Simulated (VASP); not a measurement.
A run of VASP 6.6.1:

Contents of INCAR:

```
SYSTEM = PbO2
ALGO = Normal ; EDIFF = 1E-7
EDIFFG = -0.002 ; ENCUT = 600
GGA = PE ; IBRION = 2
ISIF = 3 ; ISMEAR = 0
LASPH = .TRUE. ; LCHARG = .FALSE.
LREAL = .FALSE. ; LWAVE = .FALSE.
NELM = 60 ; NSW = 100
PREC = Accurate ; SIGMA = 0.01
```

File KPOINTS:

```
k-points
0
G
  8 8 10
  0 0 0
```

POSCAR

```
PbO2
1.0
    4.9949598700      0.0000000000      0.0000000000
    0.0000000000      4.9949598700      0.0000000000
    0.0000000000      0.0000000000      3.4090009600
Pb O
2 4
Direct
    0.0000000000      0.0000000000      0.0000000000
    0.5000000000      0.5000000000      0.5000000000
    0.3074289600      0.3074289600      0.0000000000
    0.1925710400      0.8074289600      0.5000000000
    0.8074289600      0.1925710400      0.5000000000
    0.6925710400      0.6925710400      0.0000000000
```

Potentials or basis: VASP PAW PBE potentials, release 64 (Pb_d, O).

Command:

```sh
$ cat potpaw_PBE.64/Pb_d/POTCAR potpaw_PBE.64/O/POTCAR > POTCAR
$ mpirun -np 1 vasp_std > vasp.out
```

Hardware: 1 thread of AMD EPYC 9R45 96-Core Processor (Zen 5), on a shared host.

Q: How long does it take, and how much memory?

A: Wall time 14 min on 1 thread of AMD EPYC 9R45 96-Core Processor (Zen 5) (shared host), peak memory 0.35 GiB. Counts: scf iterations 88, k points 90, ion steps 10.
